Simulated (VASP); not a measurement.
Here is a VASP 6.6.1 calculation.

INCAR

```
PREC = Accurate
ENCUT = 400
EDIFF = 1E-6
ISMEAR = 0
SIGMA = 0.01
LREAL = F
LASPH = T
NELM = 120
ALGO = Normal
ISIF = 2
LWAVE = F
LCHARG = T
LDIPOL = T
IDIPOL = 3
DIPOL = 0.5 0.5 0.333
GGA = PE
LELF = T
LVHAR = T
LVACPOTAV = T
NBANDS = 15
GGA_COMPAT = F
NELMDL = -8
```

The input KPOINTS:

```
Automatic mesh
0
Gamma
  6 6 1
```

Contents of POSCAR:

```
YAs
1.0
    4.6854839176      0.0000000000      0.0000000000
   -2.3427419588      4.0577481017      0.0000000000
    0.0000000000      0.0000000000     24.6000000000
Y As
1 1
Direct
    0.3333333333      0.6666666667      0.3333139818
    0.6666666667      0.3333333333      0.3333526848
```

Potentials or basis: VASP PAW PBE potentials, release 64 (Y_sv, As).

Run with:

```sh
$ cat potpaw_PBE.64/Y_sv/POTCAR potpaw_PBE.64/As/POTCAR > POTCAR
$ mpirun -np 1 vasp_std > vasp.out
```

(1) What does it give for the band gap on the k mesh?

## Answers

(1) 1.66 eV (least direct gap 1.91 eV).

Cost: the PBE single point behind this (2 atoms in its input) needed 68 s (wall time) on one MPI rank of Intel Xeon 8259CL. The host was shared with other jobs.
